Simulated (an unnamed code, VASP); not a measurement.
**Two plane-wave programs on P**

The input INCAR:

```
ALGO = Normal
EDIFF = 1E-6
ENCUT = 520
GGA = PE
ISIF = 2
ISMEAR = 0
LASPH = T
LCHARG = F
LREAL = F
LWAVE = F
NBANDS = 30
NELM = 100
PREC = Accurate
SIGMA = 0.1
```

KPOINTS

```
k-points
0
Gamma
  6 6 4
```

The input POSCAR:

```
P
1.0
    4.4895887900      0.0000000000      0.0000000000
   -2.2447943900      3.8880979400      0.0000000000
    0.0000000000      0.0000000000      6.4620313000
P
8
Direct
    0.0891516600      0.7886993100      0.7500000000
    0.2113006900      0.3004523500      0.7500000000
    0.6995476500      0.9108483400      0.7500000000
    0.6995476500      0.7886993100      0.2500000000
    0.2113006900      0.9108483400      0.2500000000
    0.0891516600      0.3004523500      0.2500000000
    0.3333333300      0.6666666700      0.5000000000
    0.3333333300      0.6666666700      0.0000000000
```

Input for the unnamed code:

```yaml
crystal:
  lattice:
    - [4.48958879, 0.0, 0.0]
    - [-2.24479439, 3.88809794, 0.0]
    - [0.0, 0.0, 6.4620313]
  atoms:
    - { symbol: P, position: [0.08915166, 0.78869931, 0.75] }
    - { symbol: P, position: [0.21130069, 0.30045235, 0.75] }
    - { symbol: P, position: [0.69954765, 0.91084834, 0.75] }
    - { symbol: P, position: [0.69954765, 0.78869931, 0.25] }
    - { symbol: P, position: [0.21130069, 0.91084834, 0.25] }
    - { symbol: P, position: [0.08915166, 0.30045235, 0.25] }
    - { symbol: P, position: [0.33333333, 0.66666667, 0.5] }
    - { symbol: P, position: [0.33333333, 0.66666667, 0.0] }
basis:
  ecutwfc: 420
kpoints:
  mp_grid: { grid: [6, 6, 4] }
hamiltonian:
  xc: pbe
scf:
  occupations: { method: gaussian, width: 0.1 }
  lower_state_search: "off"
output:
  forces: true
  stress: true
  eigenvalues: true
```

Alike in both runs: task single point; functional PBE; k mesh 6 × 6 × 4; occupations gaussian, width 0.1 eV; no spin polarisation.

```csv
,VASP,unnamed code
version,VASP 6.6.1,unnamed code
potentials or method,"VASP PAW PBE potentials, release 64 (P)","scalar-relativistic, plane waves, PAW"
plane-wave cutoff (eV),520,420
valence electrons in the cell,40,40
```

```csv
,VASP,unnamed code,unnamed code less VASP
gap on the k mesh at the Fermi level (eV),none,none,-
rms of the force components (eV/Å),0.591,0.614,+0.0231
```

Atom by atom the forces differ by 0.034 eV/Å (rms over components). A gap of «none» marks a metal or a gap that the smearing closes.

Time and hardware:

- unnamed code: 18 s of wall time on 1 thread of an Intel Xeon at 2.5 GHz (Skylake/Cascade Lake), started by `dft run input.yaml --threads 1 --pin off --max-ram 2560MiB --backend cpu --events-out ev --progress --plain --runs-dir out`.

Each run was timed once on a host shared with other jobs, which can slow it. A run may also have computed things that aren't shown. The unnamed code was a development build. These times show the scale of the cost.
